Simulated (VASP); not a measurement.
Runs of VASP 6.6.1 on W. The structure is that of space group Im-3m (No. 229), or close to it. The cells are those of the table. 

```tsv
task	cell	k mesh	gap on the mesh (eV)	pressure (GPa)
single point	a = 2.741 Å, angles 109.5°, 1 atom	8 × 8 × 8	none	(a)
single point	a = 2.660 Å, angles 109.5°, 1 atom	18 × 18 × 18	none	26.0
relaxation of cell and atoms	relaxed from a = 2.741 Å, angles 109.5°, 1 atom	8 × 8 × 8	none	-0.2
single point	a = 2.688 Å, angles 109.5°, 1 atom	18 × 18 × 18	none	13.1
single point	a = 2.632 Å, angles 109.5°, 1 atom	18 × 18 × 18	none	41.0
single point	a = 2.769 Å, angles 109.5°, 1 atom	18 × 18 × 18	none	(b)
```

Alike in all rows: level LDA; potentials or basis VASP PAW LDA potentials, release 64 (W_sv); no spin polarisation; smearing gaussian 0.1 eV.

Task: Estimate the missing entries.

Result: (a) -6.5; (b) -15.9.

Caveats: spin-orbit coupling is left out, which moves the levels of the heavy elements; the cell stands under pressure (at least some runs); the cell stands under tension (at least some runs).

A k mesh can miss the band edges, and the runs leave out spin-orbit coupling on W.

A gap of «none» marks levels without a gap at the run's occupations.

Wall-clock times: LDA cell relaxation, 6.8 s; LDA single point (5 runs), 5.6 to 26 s each. They ran on one MPI rank of Intel Xeon 8481C. Launch command: `mpirun -np 1 vasp_std > vasp.out`. This isn't a like-for-like benchmark. The hosts were shared with other jobs, which can slow a run.
